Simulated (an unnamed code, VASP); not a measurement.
**Two plane-wave programs on Ti2O**

```
Ti O
1.0
     2.91940    0.00000    0.00000
    -1.45970    2.52827    0.00000
     0.00000    0.00000    4.71300
Ti O
2 1
Direct
  0.66667 0.33333 0.27874
  0.33333 0.66667 0.72126
  0.00000 0.00000 0.00000
```

Alike in both runs: task single point; functional r2SCAN; k mesh 18 × 18 × 10; no spin polarisation.

|  | VASP | unnamed code |
| --- | --- | --- |
| version | VASP 6.6.1 | unnamed code |
| potentials or method | VASP PAW PBE potentials, release 64 (Ti_sv, O) | scalar-relativistic, plane waves, PAW |
| plane-wave cutoff (eV) | 660 | 500 |
| occupations | methfessel-paxton of order 1, width 0.05 eV | cold, width 0.05 eV |
| valence electrons in the cell | 30 | 30 |

|  | VASP | unnamed code | unnamed code less VASP |
| --- | --- | --- | --- |
| gap on the k mesh at the Fermi level (eV) | none | none | - |
| pressure (GPa) | 10.0 | 9.0 | -0.96 |
| traceless stress, the component that is largest in VASP (GPa) | 5.31 | 5.26 | -0.054 |
| rms of the force components (eV/Å) | 0.481 | 0.501 | +0.0204 |

VASP's potentials were made for PBE, not for r2SCAN. Atom by atom the forces differ by 0.020 eV/Å (rms over components). A gap of «none» marks a metal or a gap that the smearing closes.

How long it took:

|  | VASP | unnamed code |
| --- | --- | --- |
| wall time | not given | 54 s |
| run on | 1 core | 1 thread |
| processor | virtual AMD Turin | Intel Xeon at 2.5 GHz (Skylake/Cascade Lake) |
| launch command | `mpirun -np 1 vasp_std > vasp.out` | `dft run input.yaml --threads 1 --pin off --max-ram 2560MiB --backend cpu --events-out ev --progress --plain --runs-dir out` |

Each run was timed once on a shared host, so it is rough. A run may also have computed things that aren't shown. The unnamed code was a development build.
